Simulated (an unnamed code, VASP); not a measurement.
**SnGeC: VASP beside the unnamed code**

```
CELL_PARAMETERS angstrom
4.33841 0.00000 0.00000
-2.16920 3.75717 0.00000
0.00000 0.00000 17.77709
ATOMIC_POSITIONS crystal
Ge 0.33333 0.66667 0.26872
Sn 0.66667 0.33333 0.22501
C 0.11111 0.88889 0.31991
```

Alike in both runs: task single point; functional PBE; dispersion D3(BJ); k mesh 6 × 6 × 1; occupations gaussian, width 0.05 eV; collinear spin.

|  | VASP | unnamed code |
| --- | --- | --- |
| version | VASP 6.6.1 | unnamed code |
| potentials or method | VASP PAW PBE potentials, release 64 (Ge_d, Sn_d, C) | scalar-relativistic, plane waves, PAW |
| plane-wave cutoff (eV) | 520 | 420 |
| valence electrons in the cell | 32 | 32 |

|  | VASP | unnamed code | unnamed code less VASP |
| --- | --- | --- | --- |
| gap on the k mesh at the Fermi level (eV) | 0.46 | 0.47 | +0.008 |
| least direct gap on the mesh (eV) | 0.75 | 0.77 | +0.024 |
| rms of the force components (eV/Å) | 0.762 | 0.761 | -0.0016 |
| net moment per atom (μB) | 0.00 | 0.00 | 0.000 |

Atom by atom the forces differ by 0.007 eV/Å (rms over components). The unnamed code's warnings: seeded moment not kept.

Cost of the runs:

|  | VASP | unnamed code |
| --- | --- | --- |
| wall time | not given | 38 s |
| run on | 1 core | 1 thread |
| processor | virtual AMD Turin | Arm Neoverse V1 |
| launch command | `mpirun -np 1 vasp_std > vasp.out` | `dft run input.yaml --threads 1 --pin off --max-ram 3072MiB --backend cpu --events-out ev --progress --plain --runs-dir out` |

Each run was timed once on a host shared with other jobs, which can slow it. A time includes anything else that the run computed. The unnamed code was a development build. These times show the scale of the cost.
